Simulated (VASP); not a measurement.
# Li2Se (R-3m) in VASP: single point with PBE

Aim: the single point of Li2Se with PBE.

All numbers are computed with VASP 6.6.1; they aren't measurements. Logs are shortened: lines on timing, memory, paths and dates and some standing lists are left out, and cuts for length are marked.

## (1) The cell of the first run

The typed cell holds 3 atoms: a = 4.247 Å, b = 4.247 Å, c = 4.247 Å, α = 59.99°, β = 59.99°, γ = 59.99°.

## (2) Single point, PBE

Input file INCAR:

```
SYSTEM = Li2Se
ALGO = Normal
EDIFF = 1E-6
ENCUT = 750
GGA = PE
GGA_COMPAT = .False.
ISIF = 2
ISMEAR = 0
LASPH = .True.
LCHARG = .False.
LREAL = .False.
LWAVE = .False.
NBANDS = 13
NELM = 120
PREC = Accurate
SIGMA = 0.02
```

Input file KPOINTS:

```
k-points
0
Gamma
  9 9 9
  0 0 0
```

Input file POSCAR:

```
Li2Se
1.0
    2.1232294157      1.2258470747      3.4680964723
   -2.1232294157      1.2258470747      3.4680964723
    0.0000000000     -2.4516941494      3.4680964723
Li Se
2 1
Direct
    0.2501346647      0.2501346647      0.2501346647
    0.7498653353      0.7498653353      0.7498653353
    0.0000000000      0.0000000000      0.0000000000
```

Potentials or basis: VASP PAW PBE potentials, release 64 (Li_sv, Se).

On the command line:

```console
> cat potpaw_PBE.64/Li_sv/POTCAR potpaw_PBE.64/Se/POTCAR > POTCAR
> mpirun -np 1 vasp_std > vasp.out
```

OUTCAR:

```text
SYSTEM = Li2Se
   EDIFF = 1E-6
   ENCUT = 750
   GGA = PE
   ISIF = 2
   ISMEAR = 0
   LASPH = .True.
   LREAL = .False.
   NELM = 120
   PREC = Accurate

 ion  position               nearest neighbor table
   1  0.250  0.250  0.250-   3 2.60   3 2.60   3 2.60   3 2.60
   2  0.750  0.750  0.750-   3 2.60   3 2.60   3 2.60   3 2.60
   3  0.000  0.000  0.000-   2 2.60   1 2.60   2 2.60   2 2.60   1 2.60   1 2.60   2 2.60   1 2.60

  LATTYP: Found a trigonal (rhomboedric) cell.
 ALAT       =     4.2471752193
 COS(alpha) =     0.5001686597

  Lattice vectors:

 A1 = (   2.1232294157,   1.2258470747,   3.4680964723)
 A2 = (  -2.1232294157,   1.2258470747,   3.4680964723)
 A3 = (   0.0000000000,  -2.4516941494,   3.4680964723)

Analysis of symmetry for initial positions (statically):
=====================================================================
 Subroutine PRICEL returns:
 Original cell was already a primitive cell.

 Routine SETGRP: Setting up the symmetry group for a
 trigonal (rhombohedral) supercell.

 Subroutine GETGRP returns: Found 12 space group operations
 (whereof 12 operations were pure point group operations)
 out of a pool of 12 trial point group operations.

The static configuration has the point symmetry D_3d.

Analysis of symmetry for dynamics (positions and initial velocities):
=====================================================================
 Subroutine PRICEL returns:
 Original cell was already a primitive cell.

 Routine SETGRP: Setting up the symmetry group for a
 trigonal (rhombohedral) supercell.

 Subroutine GETGRP returns: Found 12 space group operations
 (whereof 12 operations were pure point group operations)
 out of a pool of 12 trial point group operations.

The dynamic configuration has the point symmetry D_3d.

 Subroutine INISYM returns: Found 12 space group operations
 (whereof 12 operations are pure point group operations),
 and found     1 'primitive' translations

----------------------------------------------------------------------------------------

                                     Primitive cell

  volume of cell :      54.1596

  direct lattice vectors                    reciprocal lattice vectors
     2.123229416  1.225847075  3.468096472     0.235490332  0.135960407  0.096114204
    -2.123229416  1.225847075  3.468096472    -0.235490332  0.135960407  0.096114204
     0.000000000 -2.451694149  3.468096472     0.000000000 -0.271920813  0.096114204

[... 96 lines left out ...]
   NELECT =      12.0000    total number of electrons
   NUPDOWN=      -1.0000    fix difference up-down
   EMIN   =  10.00;   EMAX   =-10.00  energy-range for DOS
   EFERMI =   0.00;   METHOD = LEGACY
   ISMEAR =     0;   SIGMA  =   0.02  broadening in eV -4-tet -1-fermi 0-gaus
   EFERMI_NEDOS =   21; number of points for ismear=-14 and -15
   IALGO  =     38    algorithm
   IMIX   =      4    mixing-type and parameters
     AMIX     =   0.40;   BMIX     =  1.00
     AMIX_MAG =   1.60;   BMIX_MAG =  1.00
  volume/ion in A,a.u.               =      18.05       121.83
  Fermi-wavevector in a.u.,A,eV,Ry     =   0.990627  1.872013 13.351959  0.981341
  Thomas-Fermi vector in A             =   2.122310
   LORBIT       =      0    0 simple, 1 ext, 2 COOP (PROOUT), +10 PAW based schemes
   GGA     = PE    functional components
   LHFCALC =     F    Hartree Fock is set to
   AEXX    =    0.0000 exact exchange contribution
   IVDW    =     0    specifies the selected vdW correction
   LEPSILON=     F    determine dielectric tensor
   LRPA    =     F    only Hartree local field effects (RPA)
 non-spin polarized calculation
 Gauss-broadening in eV      SIGMA  =   0.02
  energy-cutoff  :      750.00
  volume of cell :       54.16
 maximum number of plane-waves:      2565
 NGX is ok and might be reduce to    40
   NGX = 19   NGY = 19   NGZ = 19

 number of electron      12.0000004 magnetization

 Free energy of the ion-electron system (eV)
  ---------------------------------------------------
  ext. energy  EPLUGINS =         0.00000000
  ---------------------------------------------------
  free energy    TOTEN  =       -11.13101546 eV

  energy without entropy =      -11.13101546  energy(sigma->0) =      -11.13101546

 E-fermi :   1.1360     XC(G=0):  -8.2601

 val. band max:        0.9948247581   @ k =   0.0000   0.0000   0.0000
 cond. band min:       4.0494662002   @ k =   0.4444   0.4444  -0.0000
 fundamental gap:      3.0546414421
 Fermi energy:         1.1359718101

 k-point     1 :       0.0000    0.0000    0.0000
  band No.  band energies     occupation
      1     -43.7198      2.00000
      2     -43.6962      2.00000
      3     -10.3951      2.00000
      4       0.9917      2.00000
      5       0.9917      2.00000
      6       0.9948      2.00000
      7       4.3744      0.00000
      8       6.6112      0.00000
      9       6.6128      0.00000
     10       6.6128      0.00000
     11      11.5712      0.00000
     12      11.5712      0.00000
     13      11.9047      0.00000
[... 354 lines left out ...]
  band No.  band energies     occupation
      1     -43.7116      2.00000
      2     -43.7032      2.00000
      3      -9.9369      2.00000
      4      -1.2395      2.00000
      5      -0.4093      2.00000
      6      -0.4085      2.00000
      7       4.0495      0.00000
      8       7.1412      0.00000
      9      10.8694      0.00000
     10      10.8716      0.00000
     11      11.9462      0.00000
     12      13.2318      0.00000
     13      13.2349      0.00000

 [... further k-points ...]

------------------------ aborting loop because EDIFF is reached ----------------------------------------

  FORCE on cell =-STRESS in cart. coord.  units (eV):
  Direction    XX          YY          ZZ          XY          YZ          ZX
  --------------------------------------------------------------------------------------
  -------------------------------------------------------------------------------------
  Total       -0.0150759     -0.0150759     -0.0256073      0.0000000     -0.0000000     -0.0000000
  in kB       -0.4459838     -0.4459838     -0.7575276      0.0000000     -0.0000000     -0.0000000
  external PRESSURE =      -0.5498318 kB  Pullay stress =       0.0000000 kB

 VOLUME and BASIS-vectors are now :
 -----------------------------------------------------------------------------
  energy-cutoff  :      750.00
  volume of cell :       54.16
      direct lattice vectors                 reciprocal lattice vectors
     2.123229416  1.225847075  3.468096472     0.235490332  0.135960407  0.096114204
    -2.123229416  1.225847075  3.468096472    -0.235490332  0.135960407  0.096114204
     0.000000000 -2.451694149  3.468096472     0.000000000 -0.271920813  0.096114204

 POSITION                                       TOTAL-FORCE (eV/Angst)
 -----------------------------------------------------------------------------------
      0.00000      0.00000      2.60247        -0.000000     -0.000000     -0.004438
      0.00000      0.00000      7.80182        -0.000000      0.000000      0.004438
      0.00000      0.00000      0.00000         0.000000     -0.000000     -0.000000
 -----------------------------------------------------------------------------------
    total drift:                               -0.000000      0.000000     -0.000000

  FREE ENERGIE OF THE ION-ELECTRON SYSTEM (eV)
  ---------------------------------------------------
  free  energy   TOTEN  =       -11.1310154614 eV

  energy  without entropy=      -11.1310154614  energy(sigma->0) =      -11.13101546
```

stdout:

```text
POSCAR found type information on POSCAR LiSe
 POSCAR found :  2 types and       3 ions
 scaLAPACK will be used
 LDA part: xc-table for (Slater+PW92), standard interpolation
 POSCAR, INCAR and KPOINTS ok, starting setup
 FFT: planning ... GRIDC
 FFT: planning ... GRID_SOFT
 FFT: planning ... GRID
 WAVECAR not read
 entering main loop
```

Wall time 96 s (1 thread of Oxide Virtual Turin-like, shared host); peak memory 0.26 GiB.

Results:

* Free energy: -11.1310 eV
* Pressure: -0.1 GPa
* Largest force: 0.004 eV/Å
* Band gap on the k mesh: 3.05 eV (least direct gap 3.38 eV)

Forces in eV/Å, atoms in the order of the input:
```
Li   0.000  0.000 -0.004
Li   0.000  0.000  0.004
Se   0.000  0.000  0.000
```

A k mesh can miss the band edges. A hybrid or GW would open this gap; PBE tends to underestimate it.
